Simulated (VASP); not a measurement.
# CuI: elastic constants with PBEsol

The system is CuI.

```xyz
2
Lattice="0.0000 2.9340 2.9340 2.9340 0.0000 2.9340 2.9340 2.9340 0.0000" Properties=species:S:1:pos:R:3 pbc="T T T"
Cu    4.4010    4.4010    4.4010
I     0.0000    0.0000    0.0000
```

```yaml
Program: VASP 6.6.1
Task: elastic constants
Functional: PBEsol
Potentials_or_basis: VASP PAW PBE potentials, release 64 (Cu, I)
Cutoff: 600 eV
k_mesh: 6 × 6 × 6
Occupations: gaussian, width 0.01 eV
Spin: no spin polarisation
Dipole_correction: no
Ions_in_elastic_constants: relaxed
Further_INCAR_settings: ALGO = Normal; EDIFF = 1e-08; IBRION = 6; POTIM = 0.015; NSW = 1; ISIF = 3
```

```yaml
Elastic_constants_C11_C12_C44: 72, 54, 23 GPa
Voigt_bulk_modulus: 60 GPa
Highest_phonon_frequency_at_Γ_LO-TO_splitting_left_out: 159 cm⁻¹
```

Phonon frequencies in cm⁻¹ (negative: imaginary):
```
              q point        frequencies
(0.000, 0.000, 0.000)  0 0 0 159 159 159
```

Elastic tensor in Voigt notation (GPa, in the Cartesian axes of the cell as first typed):
```
72 54 54  0  0  0
54 72 54  0  0  0
54 54 72  0  0  0
 0  0  0 23  0  0
 0  0  0  0 23  0
 0  0  0  0  0 23
```

Clamped-ion elastic tensor (GPa):
```
72 54 54  0  0  0
54 72 54  0  0  0
54 54 72  0  0  0
 0  0  0 50  0  0
 0  0  0  0 50  0
 0  0  0  0  0 50
```

Run time: 6.4 min on 1 thread of AMD EPYC 9R45 (Zen 5), with other jobs on the host, peak memory 0.25 GiB.

Pressure term: the cell is under a pressure of 2.2 GPa, the mean of the first three numbers on the first "in kB" line of OUTCAR. VASP's IBRION = 6 tables leave the pressure out of the nine constants of the upper-left block (C11, C12, …, C33). This is a convention, and it matters only for a stressed cell: the moduli and the test of stability need the slopes of stress against strain, which include it. So 2.2 GPa was added to those nine, and the others, such as C44, are unchanged. That makes C11 72 GPa in place of 69, and the Voigt bulk modulus 60 GPa in place of 58.

Caveat: the cell is under stress, which shifts elastic constants; the PAW data sets were made with another functional, which shifts forces and pressure a little.
